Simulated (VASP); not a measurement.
# Si (a cell with a defect) in VASP: further runs, part 2 of 2

VASP 6.6.1. The steps go on from the part before.

## Step 3: Single point, PBE+D3(BJ)

INCAR

```
SYSTEM = Si
ALGO = Normal ; EDIFF = 1E-6
ENCUT = 400 ; GGA = PE
GGA_COMPAT = .FALSE. ; ISIF = 2
ISMEAR = -1 ; IVDW = 12
LASPH = .TRUE. ; LCHARG = .FALSE.
LREAL = .FALSE. ; LWAVE = .FALSE.
NBANDS = 48 ; NELM = 120
PREC = Accurate ; SIGMA = 0.02
```

KPOINTS

```
k-points
0
G
  2 2 2
  0 0 0
```

POSCAR

```
Si
1.0
    0.0000000000      5.4300000000      5.4300000000
    5.4300000000      0.0000000000      5.4300000000
    5.4300000000      5.4300000000      0.0000000000
Si
17
Direct
   -0.0141216390     -0.0141872007      0.0371205341
    0.1264971455      0.1267746777      0.1288067219
    0.0045510129      0.0051473297      0.5076222836
    0.1095862799      0.1092892265      0.6661142726
    0.0033545120      0.4987767956     -0.0061887661
    0.1270568140      0.6126999079      0.1281595764
    0.0054751381      0.4769167587      0.5069552486
    0.1342677716      0.6191565378      0.6219567219
    0.4985783610      0.0035584715     -0.0058816759
    0.6126909761      0.1269782689      0.1286344383
    0.4772543278      0.0053655617      0.5074040516
    0.6189313076      0.1345071823      0.6222127072
    0.4989965009      0.4989259669     -0.0063023941
    0.6296790055      0.6298734807      0.1057285451
    0.5050497238      0.5052451197      0.4794127072
    0.6193461326      0.6193682320      0.6218391344
    0.8558121547      0.8551898711      0.4278042357
```

Potentials or basis: VASP PAW PBE potentials, release 64 (Si).

The run is started by

```sh
$ cat potpaw_PBE.64/Si/POTCAR > POTCAR
$ mpirun -np 1 vasp_std > vasp.out
```

OUTCAR:

```text
SYSTEM = Si
   EDIFF = 1E-6
   ENCUT = 400
   GGA = PE
   ISIF = 2
   ISMEAR = -1
   IVDW = 12
   LASPH = .TRUE.
   LREAL = .FALSE.
   NELM = 120
   PREC = Accurate
 IVDW          = 12

 ion  position               nearest neighbor table
   1  0.986  0.986  0.037-   4 2.33   6 2.35  10 2.35   2 2.35  17 2.45
   2  0.126  0.127  0.129-   5 2.33   9 2.33   1 2.35   3 2.38  17 2.95
   3  0.005  0.005  0.508-   4 2.32   2 2.38  17 2.39  12 2.42   8 2.42
   4  0.110  0.109  0.666-   3 2.32  11 2.32   7 2.32   1 2.33
   5  0.003  0.499  0.994-   8 2.33   6 2.33   2 2.33  14 2.34
   6  0.127  0.613  0.128-  13 2.33   5 2.33   1 2.35   7 2.38  17 2.95
   7  0.005  0.477  0.507-   4 2.32   6 2.38  17 2.39   8 2.42  16 2.42
   8  0.134  0.619  0.622-  15 2.33   5 2.33   3 2.42   7 2.42  17 2.59
   9  0.499  0.004  0.994-  12 2.33  10 2.33   2 2.33  14 2.34
  10  0.613  0.127  0.129-  13 2.33   9 2.33   1 2.35  11 2.38  17 2.95
  11  0.477  0.005  0.507-   4 2.32  10 2.38  17 2.39  12 2.42  16 2.42
  12  0.619  0.135  0.622-  15 2.33   9 2.33   3 2.42  11 2.42  17 2.59
  13  0.499  0.499  0.994-  16 2.33   6 2.33  10 2.33  14 2.34
  14  0.630  0.630  0.106-  15 2.34  13 2.34   5 2.34   9 2.34
  15  0.505  0.505  0.479-  12 2.33   8 2.33  16 2.33  14 2.34
  16  0.619  0.619  0.622-  15 2.33  13 2.33  11 2.42   7 2.42  17 2.58
  17  0.856  0.855  0.428-   7 2.39   3 2.39  11 2.39   1 2.45  16 2.58   8 2.59  12 2.59   6 2.95
                             2 2.95  10 2.95

  LATTYP: Found a face centered cubic cell.
 ALAT       =    10.8600000000

  Lattice vectors:

 A1 = (   0.0000000000,   5.4300000000,   5.4300000000)
 A2 = (   5.4300000000,   0.0000000000,   5.4300000000)
 A3 = (   5.4300000000,   5.4300000000,   0.0000000000)

Analysis of symmetry for initial positions (statically):
=====================================================================
 Subroutine PRICEL returns:
 Original cell was already a primitive cell.

 Routine SETGRP: Setting up the symmetry group for a
 face centered cubic supercell.

 Subroutine GETGRP returns: Found  1 space group operations
 (whereof  1 operations were pure point group operations)
 out of a pool of 48 trial point group operations.

The static configuration has the point symmetry C_1 .

Analysis of symmetry for dynamics (positions and initial velocities):
=====================================================================
 Subroutine PRICEL returns:
 Original cell was already a primitive cell.

 Routine SETGRP: Setting up the symmetry group for a
 face centered cubic supercell.

 Subroutine GETGRP returns: Found  1 space group operations
 (whereof  1 operations were pure point group operations)
 out of a pool of 48 trial point group operations.

The dynamic configuration has the point symmetry C_1 .

 Subroutine INISYM returns: Found  1 space group operations
 (whereof  1 operations are pure point group operations),
 and found     1 'primitive' translations

----------------------------------------------------------------------------------------

                                     Primitive cell

  volume of cell :     320.2060

  direct lattice vectors                    reciprocal lattice vectors
     0.000000000  5.430000000  5.430000000    -0.092081031  0.092081031  0.092081031
     5.430000000  0.000000000  5.430000000     0.092081031 -0.092081031  0.092081031
[... 77 lines left out ...]
  0.500000  0.500000  0.000000      1.000000
  0.000000  0.500000  0.500000      1.000000
  0.500000  0.000000  0.500000      1.000000
   k-points           NKPTS =      8   k-points in BZ     NKDIM =      8   number of bands    NBANDS=     48
   number of dos      NEDOS =    301   number of ions     NIONS =     17
   total plane-waves  NPLWV = 125000
   dimension x,y,z NGX =    50 NGY =   50 NGZ =   50
   dimension x,y,z NGXF=   100 NGYF=  100 NGZF=  100
   ions per type =              17
   NGX,Y,Z   is equivalent  to a cutoff of  10.82, 10.82, 10.82 a.u.
   NGXF,Y,Z  is equivalent  to a cutoff of  21.65, 21.65, 21.65 a.u.
 SYSTEM =  Si
   PREC   = accura    normal or accurate (medium, high low for compatibility)
   ISTART =      0    job   : 0-new  1-cont  2-samecut
   ICHARG =      2    charge: 1-file 2-atom 10-const
   ISPIN  =      1    spin polarized calculation?
   LNONCOLLINEAR =      F non collinear calculations
   LSORBIT =      F    spin-orbit coupling
   LASPH  =      T    aspherical Exc in radial PAW
   ENCUT  =  400.0 eV  29.40 Ry    5.42 a.u.  12.52 12.52 12.52*2*pi/ulx,y,z
   NELM   =    120;   NELMIN=  2; NELMDL= -5     # of ELM steps
   EDIFF  = 0.1E-05   stopping-criterion for ELM
   LREAL  =      F    real-space projection
   EDIFFG = 0.1E-04   stopping-criterion for IOM
   NSW    =      0    number of steps for IOM
   IBRION =     -1    ionic relax: 0-MD 1-quasi-New 2-CG
   NFREE  =      0    steps in history (QN), initial steepest desc. (CG)
   ISIF   =      2    stress and relaxation
   ISYM   =      2    0-nonsym 1-usesym 2-fastsym
   POTIM  = 0.5000    time-step for ionic-motion
   TEBEG  =    0.0;   TEEND  =   0.0 temperature during run
   PSTRESS=    0.0 pullay stress
   NELECT =      68.0000    total number of electrons
   NUPDOWN=      -1.0000    fix difference up-down
   EMIN   =  10.00;   EMAX   =-10.00  energy-range for DOS
   EFERMI =   0.00;   METHOD = LEGACY
   ISMEAR =    -1;   SIGMA  =   0.02  broadening in eV -4-tet -1-fermi 0-gaus
   EFERMI_NEDOS =   21; number of points for ismear=-14 and -15
   IALGO  =     38    algorithm
   IMIX   =      4    mixing-type and parameters
     AMIX     =   0.40;   BMIX     =  1.00
     AMIX_MAG =   1.60;   BMIX_MAG =  1.00
  volume/ion in A,a.u.               =      18.84       127.11
  Fermi-wavevector in a.u.,A,eV,Ry     =   0.976715  1.845724 12.979587  0.953973
  Thomas-Fermi vector in A             =   2.107356
   LORBIT       =      0    0 simple, 1 ext, 2 COOP (PROOUT), +10 PAW based schemes
   GGA     = PE    functional components
   LHFCALC =     F    Hartree Fock is set to
   AEXX    =    0.0000 exact exchange contribution
   IVDW    =    12    specifies the selected vdW correction
   LEPSILON=     F    determine dielectric tensor
   LRPA    =     F    only Hartree local field effects (RPA)
 non-spin polarized calculation
  energy-cutoff  :      400.00
  volume of cell :      320.21
 maximum number of plane-waves:      5817
   NGX = 25   NGY = 25   NGZ = 25

 number of electron      67.9999999 magnetization

 Free energy of the ion-electron system (eV)
  ---------------------------------------------------
  ext. energy  EPLUGINS =         0.00000000
  ---------------------------------------------------
  free energy    TOTEN  =       -87.87301935 eV

  energy without entropy =      -87.86293754  energy(sigma->0) =      -87.86797844

 E-fermi :   6.8852     XC(G=0):  -9.6819

 val. band max:        6.7619089365   @ k =   0.0000   0.0000   0.0000
 cond. band min:       6.8979320081   @ k =   0.0000   0.5000   0.5000
 fundamental gap:      0.1360230716
 Fermi energy:         6.8852438090

 k-point     1 :       0.0000    0.0000    0.0000
  band No.  band energies     occupation
      1      -6.2987      2.00000
      2      -3.8195      2.00000
      3      -3.6308      2.00000
      4      -3.6303      2.00000
      5      -3.5273      2.00000
      6      -2.7568      2.00000
[... 381 lines left out ...]
     45      10.1468      0.00000
     46      10.3186      0.00000
 [bands above 46 left out]

------------------------ aborting loop because EDIFF is reached ----------------------------------------

 Edisp (eV)   -5.64406

 E8    (eV) :    -2.3349

  FORCE on cell =-STRESS in cart. coord.  units (eV):
  Direction    XX          YY          ZZ          XY          YZ          ZX
  --------------------------------------------------------------------------------------
  -------------------------------------------------------------------------------------
  Total       4.11674     4.16283     4.17729    -0.48592     0.46174     0.48356
  in kB      20.59847    20.82904    20.90143    -2.43134     2.31036     2.41953
  external pressure =       20.78 kB  Pullay stress =        0.00 kB

 VOLUME and BASIS-vectors are now :
 -----------------------------------------------------------------------------
  energy-cutoff  :      400.00
  volume of cell :      320.21
      direct lattice vectors                 reciprocal lattice vectors
     0.000000000  5.430000000  5.430000000    -0.092081031  0.092081031  0.092081031
     5.430000000  0.000000000  5.430000000     0.092081031 -0.092081031  0.092081031
     5.430000000  5.430000000  0.000000000     0.092081031  0.092081031 -0.092081031

 POSITION                                       TOTAL-FORCE (eV/Angst)
 -----------------------------------------------------------------------------------
      5.55453      5.55488     10.70628        -0.090188     -0.091049      0.095510
      1.38781      1.38630      1.37527        -0.004689     -0.003555     -0.035468
      2.78434      2.78110      0.05266        -0.020916     -0.015718     -0.092262
      4.21044      4.21205      1.18849        -0.064975     -0.063802      0.063677
      8.10475      5.41461      2.72657         0.021209      0.028406     -0.024866
      4.02287      1.38582      4.01688         0.035732     -0.005310      0.002761
[... 9 lines left out ...]
      6.73976      6.73964      6.72622         0.020702      0.024509     -0.031180
      6.96666      6.97004      9.29074        -0.157070     -0.164975      0.164789
 -----------------------------------------------------------------------------------
    total drift:                                0.000176      0.000174      0.000216

  FREE ENERGIE OF THE ION-ELECTRON SYSTEM (eV)
  ---------------------------------------------------
  free  energy   TOTEN  =       -93.5170794384 eV

  energy  without entropy=      -93.5069976299  energy(sigma->0) =      -93.51203853
```

Run time: 80 s. Hardware: 1 thread of Intel Xeon 8481C, shared host; peak memory 0.34 GiB.

Results:

```
Free energy                : -93.5171 eV
Pressure                   : 2.1 GPa
Largest force              : 0.281 eV/Å
Band gap on the k mesh     : zero (bands 34 and 35 overlap by 0.14 eV)
Dispersion energy per atom : -0.332 eV
```

Forces in eV/Å, atoms in the order of the input:
```
Si  -0.090 -0.091  0.096
Si  -0.005 -0.004 -0.035
Si  -0.021 -0.016 -0.092
Si  -0.065 -0.064  0.064
Si   0.021  0.028 -0.025
Si   0.036 -0.005  0.003
Si   0.101 -0.017  0.017
Si   0.024  0.026 -0.024
Si   0.029  0.021 -0.024
Si  -0.006  0.035  0.003
Si  -0.019  0.096  0.017
Si   0.025  0.025 -0.024
Si   0.021  0.022 -0.027
Si   0.041  0.040 -0.040
Si   0.043  0.044 -0.041
Si   0.021  0.025 -0.031
Si  -0.157 -0.165  0.165
```

Levels at points of the mesh, in eV from the Fermi level:
```tsv
k point	band 31	band 32	band 33	band 34	band 35	band 36	band 37	band 38
(0.00, 0.00, 0.00)	-0.85	-0.79	-0.78	-0.45	-0.12	-0.12	0.10	0.10
(0.50, 0.00, 0.00)	-1.45	-1.43	-1.22	-0.24	0.29	0.76	0.82	0.91
(0.00, 0.50, 0.00)	-1.46	-1.43	-1.22	-0.24	0.29	0.76	0.82	0.91
(0.00, 0.00, 0.50)	-1.55	-1.39	-1.39	-0.35	0.42	0.43	1.05	1.05
(0.50, 0.50, 0.50)	-1.45	-1.43	-1.22	-0.24	0.29	0.76	0.82	0.91
(0.50, 0.50, 0.00)	-1.99	-1.84	-0.93	0.02	0.57	1.09	1.20	1.23
(0.00, 0.50, 0.50)	-1.99	-1.84	-0.93	0.01	0.57	1.10	1.20	1.24
(0.50, 0.00, 0.50)	-1.99	-1.84	-0.93	0.01	0.57	1.09	1.20	1.23
```

Caveat: the k points lie up to 0.50 Å⁻¹ apart.

The gap in the log of VASP goes by the Fermi energy; the results here count the filled bands.